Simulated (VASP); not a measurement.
Wanted: the native input for a VASP 6.6.1 run.

```yaml
Task: single point
Functional: PBE
Potentials_or_basis: VASP PAW PBE potentials, release 64 (Al, Cu)
Cutoff: 520 eV
k_mesh: 18 × 18 × 4
Occupations: gaussian, width 0.1 eV
Spin: no spin polarisation
Dipole_correction: no
Further_INCAR_settings: ALGO = Fast; EDIFF = 1e-06; NBANDS = 22
```

The structure of Al5Cu lies in POSCAR:

```
Al5Cu
1.0
    2.9071743118     -0.0000000295      0.0000000000
   -1.4535871303      2.5176868220      0.0000000000
    0.0000000000      0.0000000000     13.5642784267
Al Cu
5 1
Direct
    0.0000000000      0.0000000000      0.0000000000
    0.3333333333      0.6666666667      0.8241877271
    0.6666666667      0.3333333333      0.6492786513
    0.3333333333      0.6666666667      0.3507213487
    0.6666666667      0.3333333333      0.1758122729
    0.0000000000      0.0000000000      0.5000000000
```

The input as run:

INCAR

```
SYSTEM = Al5Cu
PREC     = Accurate       ! precision mode
ENCUT    = 520            ! plane-wave cutoff, eV
EDIFF    = 1E-6           ! SCF threshold, eV
ISMEAR   = 0              ! smearing method
SIGMA    = 0.1            ! smearing width, eV
LREAL    = .FALSE.        ! projectors in reciprocal space
LASPH    = .TRUE.         ! aspherical terms in the spheres
NELM     = 80             ! most SCF steps
ALGO     = Fast           ! electronic algorithm
ISIF     = 2              ! what is computed and relaxed
LWAVE    = .FALSE.        ! write WAVECAR
LCHARG   = .FALSE.        ! write CHGCAR
GGA      = PE             ! functional
NBANDS   = 22             ! bands
```

KPOINTS

```
Automatic mesh
0
G
  18 18 4
  0 0 0
```

Potentials or basis: VASP PAW PBE potentials, release 64 (Al, Cu).

Launch:

```sh
$ cat potpaw_PBE.64/Al/POTCAR potpaw_PBE.64/Cu/POTCAR > POTCAR
$ mpirun -np 1 vasp_std > vasp.out
```

It gave:

The pressure is -4.1 GPa, the largest force is 0.023 eV/Å and the band gap on the k mesh is zero (bands 13 and 14 overlap by 4.02 eV).

Caveat: the cell stands under tension.

Run time: 8.4 min on 1 thread of Oxide Virtual Turin-like Processor, with other jobs on the host, peak memory 0.39 GiB.
